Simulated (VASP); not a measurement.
Input of a VASP 6.6.1 run:

File INCAR:

```
PREC = Accurate
ENCUT = 600
EDIFF = 1E-7
ISMEAR = 0
SIGMA = 0.02
LREAL = F
LASPH = T
NELM = 120
ALGO = Normal
ISIF = 3
LWAVE = F
LCHARG = F
GGA = PE
IBRION = 2
NSW = 100
EDIFFG = -0.002
PSTRESS = 350.0
GGA_COMPAT = F
NELMIN = 4
```

The input KPOINTS:

```
Automatic mesh
0
Gamma
  12 12 12
```

Contents of POSCAR:

```
CaO
1.0
    0.0000000000      2.2519661222      2.2519661222
    2.2519661222      0.0000000000      2.2519661222
    2.2519661222      2.2519661222      0.0000000000
Ca O
1 1
Direct
    0.0000000000      0.0000000000      0.0000000000
    0.5000000000      0.5000000000      0.5000000000
```

Potentials or basis: VASP PAW PBE potentials, release 64 (Ca_sv, O).

Launch:

```console
$ cat potpaw_PBE.64/Ca_sv/POTCAR potpaw_PBE.64/O/POTCAR > POTCAR
$ mpirun -np 1 vasp_std > vasp.out
```

(1) What does it give for the band gap on the k mesh?

(2) Estimate the relaxed volume.

(3) Predict the space group after relaxing (to 0.1 Å).

Results:

(1) 3.48 eV (least direct gap 3.77 eV).

(2) 11.48 Å³/atom.

(3) Fm-3m (No. 225).

Caveat: the cell is relaxed towards a set pressure, so the run minimises the enthalpy, not the energy.

Cost: the PBE cell relaxation behind this (2 atoms in its input) took 70 s on one MPI rank of Intel Xeon (Emerald Rapids). The host was shared with other jobs.
